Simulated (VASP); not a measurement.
# PC (P4/nmm) in VASP: relaxation of cell and atoms with PBE

Aim: the relaxation of cell and atoms of PC with PBE.

All numbers are computed with VASP 6.6.1; they aren't measurements. Logs are shortened: lines on timing, memory, paths and dates and some standing lists are left out, and cuts for length are marked.

## (1) The cell of the first run

The structure is tetragonal, space group P4/nmm (No. 129). The conventional cell has a = 3.268 Å, b = 3.268 Å, c = 5.930 Å, α = 90.00°, β = 90.00°, γ = 90.00°. P (site symmetry 4mm) has 6 C at 2.66 to 3.08 Å and 8 P at 2.91 to 3.27 Å within 3.5 Å. C (site symmetry 4mm) has 6 P at 2.66 to 3.08 Å and 8 C at 2.77 to 3.27 Å within 3.5 Å.

The cell was generated, and may not be a known phase.

## (2) Relaxation of cell and atoms, PBE

The input, INCAR:

```
SYSTEM = PC
PREC = Accurate
ENCUT = 1300
EDIFF = 1E-7
ISMEAR = 0
SIGMA = 0.2
LREAL = .False.
LASPH = .True.
NELM = 120
ALGO = Normal
ISIF = 3
LWAVE = .False.
LCHARG = .False.
GGA = PE
IBRION = 2
NSW = 36
EDIFFG = -0.08
GGA_COMPAT = .False.
NELMIN = 4
```

The input, KPOINTS:

```
regular mesh
0
Gamma
  6 6 4
  0 0 0
```

The input, POSCAR:

```
PC
1.0
    3.2684859200      0.0000000000      0.0000000000
    0.0000000000      3.2684859200      0.0000000000
    0.0000000000      0.0000000000      5.9297797700
P C
2 2
Direct
    0.0000000000      0.5000000000      0.8515796700
    0.5000000000      0.0000000000      0.1484203300
    0.0000000000      0.5000000000      0.3714335900
    0.5000000000      0.0000000000      0.6285664100
```

Potentials or basis: VASP PAW PBE potentials, release 64 (P, C_h).

The run is started by

```console
> cat potpaw_PBE.64/P/POTCAR potpaw_PBE.64/C_h/POTCAR > POTCAR
> mpirun -np 1 vasp_std > vasp.out
```

OUTCAR:

```text
SYSTEM = PC
   PREC = Accurate
   ENCUT = 1300
   EDIFF = 1E-7
   ISMEAR = 0
   LREAL = .False.
   LASPH = .True.
   NELM = 120
   ISIF = 3
   GGA = PE
   IBRION = 2
   NSW = 36
   EDIFFG = -0.08
   NELMIN = 4

 ion  position               nearest neighbor table
   1  0.000  0.500  0.852-   2 2.91   2 2.91   2 2.91   2 2.91
   2  0.500  0.000  0.148-   1 2.91   1 2.91   1 2.91   1 2.91
   3  0.000  0.500  0.371-
   4  0.500  0.000  0.629-

  LATTYP: Found a simple tetragonal cell.
 ALAT       =     3.2684859200
 C/A-ratio  =     1.8142283354

  Lattice vectors:

 A1 = (   3.2684859200,   0.0000000000,   0.0000000000)
 A2 = (   0.0000000000,   3.2684859200,   0.0000000000)
 A3 = (   0.0000000000,   0.0000000000,   5.9297797700)

Analysis of symmetry for initial positions (statically):
=====================================================================
 Subroutine PRICEL returns:
 Original cell was already a primitive cell.

 Routine SETGRP: Setting up the symmetry group for a
 simple tetragonal supercell.

 Subroutine GETGRP returns: Found 16 space group operations
 (whereof  8 operations were pure point group operations)
 out of a pool of 16 trial point group operations.

The static configuration has the point symmetry D_2d.
 The point group associated with its full space group is D_4h.

Analysis of symmetry for dynamics (positions and initial velocities):
=====================================================================
 Subroutine PRICEL returns:
 Original cell was already a primitive cell.

 Routine SETGRP: Setting up the symmetry group for a
 simple tetragonal supercell.

 Subroutine GETGRP returns: Found 16 space group operations
 (whereof  8 operations were pure point group operations)
 out of a pool of 16 trial point group operations.

The dynamic configuration has the point symmetry D_2d.
 The point group associated with its full space group is D_4h.

 Subroutine INISYM returns: Found 16 space group operations
 (whereof  8 operations are pure point group operations),
 and found     1 'primitive' translations

----------------------------------------------------------------------------------------

                                     Primitive cell

  volume of cell :      63.3478

  direct lattice vectors                    reciprocal lattice vectors
     3.268485920  0.000000000  0.000000000     0.305952060  0.000000000  0.000000000
     0.000000000  3.268485920  0.000000000     0.000000000  0.305952060  0.000000000
     0.000000000  0.000000000  5.929779770     0.000000000  0.000000000  0.168640327

  length of vectors
     3.268485920  3.268485920  5.929779770     0.305952060  0.305952060  0.168640327

  position of ions in fractional coordinates (direct lattice)
     0.000000000  0.500000000  0.851579670
     0.500000000  0.000000000  0.148420330
     0.000000000  0.500000000  0.371433590
     0.500000000  0.000000000  0.628566410

  ion indices of the primitive-cell ions
   primitive index   ion index
                 1           1
                 2           2
                 3           3
                 4           4

----------------------------------------------------------------------------------------

 KPOINTS: regular mesh

Automatic generation of k-mesh.
 Grid dimensions read from file:
 generate k-points for:    6    6    4

 Generating k-lattice:

  Cartesian coordinates                     Fractional coordinates (reciprocal lattice)
     0.050992010  0.000000000  0.000000000     0.166666667  0.000000000  0.000000000
     0.000000000  0.050992010  0.000000000     0.000000000  0.166666667  0.000000000
     0.000000000  0.000000000  0.042160082     0.000000000  0.000000000  0.250000000

  Length of vectors
     0.050992010  0.050992010  0.042160082

  Shift w.r.t. Gamma in fractional coordinates (k-lattice)
     0.000000000  0.000000000  0.000000000

 Subroutine IBZKPT returns following result:
 ===========================================

 Found     30 irreducible k-points:

 Following reciprocal coordinates:
            Coordinates               Weight
  0.000000  0.000000  0.000000      1.000000
  0.166667  0.000000  0.000000      4.000000
  0.333333  0.000000  0.000000      4.000000
  0.500000  0.000000  0.000000      2.000000
  0.166667  0.166667  0.000000      4.000000
  0.333333  0.166667  0.000000      8.000000
[... 16 lines left out ...]
  0.333333  0.000000  0.500000      4.000000
  0.500000  0.000000  0.500000      2.000000
 [... further k-points ...]
   k-points           NKPTS =     30   k-points in BZ     NKDIM =     30   number of bands    NBANDS=     13
   number of dos      NEDOS =    301   number of ions     NIONS =      4
   total plane-waves  NPLWV = 112000
   dimension x,y,z NGX =    40 NGY =   40 NGZ =   70
   dimension x,y,z NGXF=    80 NGYF=   80 NGZF=  140
   ions per type =               2   2
   NGX,Y,Z   is equivalent  to a cutoff of  20.35, 20.35, 19.63 a.u.
   NGXF,Y,Z  is equivalent  to a cutoff of  40.69, 40.69, 39.25 a.u.
 SYSTEM =  PC
   PREC   = accura    normal or accurate (medium, high low for compatibility)
   ISTART =      0    job   : 0-new  1-cont  2-samecut
   ICHARG =      2    charge: 1-file 2-atom 10-const
   ISPIN  =      1    spin polarized calculation?
   LNONCOLLINEAR =      F non collinear calculations
   LSORBIT =      F    spin-orbit coupling
   LASPH  =      T    aspherical Exc in radial PAW
   ENCUT  = 1300.0 eV  95.55 Ry    9.77 a.u.   9.61  9.61 17.43*2*pi/ulx,y,z
   NELM   =    120;   NELMIN=  4; NELMDL= -5     # of ELM steps
   EDIFF  = 0.1E-06   stopping-criterion for ELM
   LREAL  =      F    real-space projection
   EDIFFG = -.8E-01   stopping-criterion for IOM
   NSW    =     36    number of steps for IOM
   IBRION =      2    ionic relax: 0-MD 1-quasi-New 2-CG
   NFREE  =      1    steps in history (QN), initial steepest desc. (CG)
   ISIF   =      3    stress and relaxation
   ISYM   =      2    0-nonsym 1-usesym 2-fastsym
   POTIM  = 0.5000    time-step for ionic-motion
   TEBEG  =    0.0;   TEEND  =   0.0 temperature during run
   PSTRESS=    0.0 pullay stress
   NELECT =      18.0000    total number of electrons
   NUPDOWN=      -1.0000    fix difference up-down
   EMIN   =  10.00;   EMAX   =-10.00  energy-range for DOS
   EFERMI =   0.00;   METHOD = LEGACY
   ISMEAR =     0;   SIGMA  =   0.20  broadening in eV -4-tet -1-fermi 0-gaus
   EFERMI_NEDOS =   21; number of points for ismear=-14 and -15
   IALGO  =     38    algorithm
   IMIX   =      4    mixing-type and parameters
     AMIX     =   0.40;   BMIX     =  1.00
     AMIX_MAG =   1.60;   BMIX_MAG =  1.00
  volume/ion in A,a.u.               =      15.84       106.87
  Fermi-wavevector in a.u.,A,eV,Ry     =   1.076271  2.033858 15.760441  1.158360
  Thomas-Fermi vector in A             =   2.212151
   LORBIT       =      0    0 simple, 1 ext, 2 COOP (PROOUT), +10 PAW based schemes
   GGA     = PE    functional components
   LHFCALC =     F    Hartree Fock is set to
   AEXX    =    0.0000 exact exchange contribution
   IVDW    =     0    specifies the selected vdW correction
   LEPSILON=     F    determine dielectric tensor
   LRPA    =     F    only Hartree local field effects (RPA)
 conjugate gradient relaxation of ions
 non-spin polarized calculation
 Gauss-broadening in eV      SIGMA  =   0.20
  energy-cutoff  :     1300.00
  volume of cell :       63.35
 maximum number of plane-waves:      6795
 NGX is ok and might be reduce to    40

--------------------------------------- Ionic step        1  -------------------------------------------

 number of electron      18.0000000 magnetization

 Free energy of the ion-electron system (eV)
  ---------------------------------------------------
  ext. energy  EPLUGINS =         0.00000000
  ---------------------------------------------------
  free energy    TOTEN  =       -16.90715540 eV

  energy without entropy =      -16.84897633  energy(sigma->0) =      -16.87806586

------------------------ aborting loop because EDIFF is reached ----------------------------------------

  FORCE on cell =-STRESS in cart. coord.  units (eV):
  Direction    XX          YY          ZZ          XY          YZ          ZX
  --------------------------------------------------------------------------------------
  -------------------------------------------------------------------------------------
  Total       -8.7033514     -8.7033514     -9.2497185      0.0000000      0.0000000      0.0000000
  in kB     -220.1229372   -220.1229372   -233.9415138      0.0000000      0.0000000      0.0000000
  external PRESSURE =    -224.7291294 kB  Pullay stress =       0.0000000 kB
[... 95 lines left out ...]
  FREE ENERGIE OF THE ION-ELECTRON SYSTEM (eV)
  ---------------------------------------------------
  free  energy   TOTEN  =       -20.0762845692 eV

  energy  without entropy=      -20.0437593169  energy(sigma->0) =      -20.06002194

 E-fermi :  10.0021     XC(G=0): -11.8207

 val. band max:        9.9622602341   @ k =   0.3333   0.0000   0.0000
 cond. band min:      10.2130919448   @ k =   0.3333   0.0000   0.5000
 fundamental gap:      0.2508317107
 Fermi energy:        10.0021170620

 k-point     1 :       0.0000    0.0000    0.0000
  band No.  band energies     occupation
      1      -9.3188      2.00000
      2      -4.0236      2.00000
      3       0.9810      2.00000
      4       4.5451      2.00000
      5       4.7233      2.00000
      6       4.7233      2.00000
      7       8.1240      2.00000
      8       8.1240      2.00000
      9      11.4684      0.00000
     10      11.8762      0.00000
     11      12.9263      0.00000
     12      14.2415      0.00000
     13      17.5353      0.00000
[... 356 lines left out ...]
      2      -5.1943      2.00000
      3      -1.1861      2.00000
      4      -1.1861      2.00000
      5       6.7996      2.00000
      6       6.7996      2.00000
      7       8.2312      2.00000
      8       8.2312      2.00000
      9      10.9022      0.00000
     10      10.9022      0.00000
     11      12.7241      0.00000
     12      12.7241      0.00000
     13      13.5413      0.00000

 [... further k-points ...]

[... ionic steps 4 to 24 ...]

--------------------------------------- Ionic step       25  -------------------------------------------

 number of electron      18.0000000 magnetization

------------------------ aborting loop because EDIFF is reached ----------------------------------------
[... 71 lines left out ...]
--------------------------------------- Ionic step       27  -------------------------------------------

 number of electron      18.0000000 magnetization

 Free energy of the ion-electron system (eV)
  ---------------------------------------------------
  ext. energy  EPLUGINS =         0.00000000
  ---------------------------------------------------
  free energy    TOTEN  =       -24.73409573 eV

  energy without entropy =      -24.72610230  energy(sigma->0) =      -24.73009901

 E-fermi :   9.0669     XC(G=0): -11.4011

 val. band max:        8.6574699934   @ k =   0.1667   0.0000   0.5000
 cond. band min:       9.0972338586   @ k =   0.3333   0.0000   0.5000
 fundamental gap:      0.4397638652
 Fermi energy:         9.0668596961

 k-point     1 :       0.0000    0.0000    0.0000
  band No.  band energies     occupation
      1     -10.0377      2.00000
      2      -5.0621      2.00000
      3       0.5849      2.00000
      4       3.7967      2.00000
      5       3.9973      2.00000
      6       3.9973      2.00000
      7       7.2408      2.00000
      8       7.2408      2.00000
      9      10.2997      0.00000
     10      11.5710      0.00000
     11      12.2567      0.00000
     12      12.3889      0.00000
     13      15.6467      0.00000
[... 399 lines left out ...]
  FREE ENERGIE OF THE ION-ELECTRON SYSTEM (eV)
  ---------------------------------------------------
  free  energy   TOTEN  =       -24.7340957269 eV

  energy  without entropy=      -24.7261022975  energy(sigma->0) =      -24.73009901

 reached required accuracy - stopping structural energy minimisation
```

It took 13 min on 1 thread of Intel Xeon 6975P-C (Granite Rapids), shared host; peak memory 0.41 GiB.

Results:

* Free energy: -24.7341 eV
* Relaxed volume: 10.71 Å³/atom
* Relaxed cell: a = 2.879 Å, b = 2.879 Å, c = 5.169 Å, α = 90.00°, β = 90.00°, γ = 90.00°
* Space group after relaxing (to 0.1 Å): P4/nmm (No. 129)
* Pressure after relaxing: -0.8 GPa
* Largest force after relaxing: 0.062 eV/Å
* Band gap on the k mesh: zero (bands 9 and 10 overlap by 4.85 eV)

Forces in eV/Å, atoms in the order of the input:
```
P    0.000  0.000 -0.029
P    0.000  0.000  0.029
C    0.000  0.000  0.062
C    0.000  0.000 -0.062
```

Final structure:
```
P C
1.0
     2.87912    0.00000    0.00000
     0.00000    2.87912    0.00000
     0.00000    0.00000    5.16863
P C
2 2
Direct
  0.00000 0.50000 0.68894
  0.50000 0.00000 0.31106
  0.00000 0.50000 0.32454
  0.50000 0.00000 0.67546
```

Levels at points of the mesh, in eV from the Fermi level:
```
           k point  band 5  band 6  band 7  band 8  band 9  band 10  band 11  band 12  band 13
(0.00, 0.00, 0.00)   -5.07   -5.07   -1.83   -1.83    1.23     2.50     3.19     3.32     6.58
(0.50, 0.00, 0.00)   -4.83   -4.83   -1.66   -1.66    1.37     1.37     3.11     3.11     5.12
(0.50, 0.50, 0.00)   -6.59   -6.59   -6.42   -6.42   -2.81    -2.81     3.85     3.85     7.50
(0.00, 0.00, 0.50)   -4.99   -4.99   -2.02   -2.02   -0.90     0.73     3.38     3.59     6.61
(0.50, 0.00, 0.50)   -3.43   -3.43   -1.62   -1.62    0.95     0.95     2.96     2.96     3.74
(0.50, 0.50, 0.50)   -7.21   -7.21   -6.74   -6.74   -1.44    -1.44     5.25     5.25     6.35
```

Caveat: the volume moved by over 15 % at a fixed basis, so the end points are rough; this functional lacks dispersion, which binds layers or chains, so the pressure and a relaxed spacing across them are unreliable; the relaxation stopped at a loose force limit of 0.08 eV/Å, so its end isn't a converged minimum.

The gap in the log of VASP goes by the Fermi energy; the results here count the filled bands.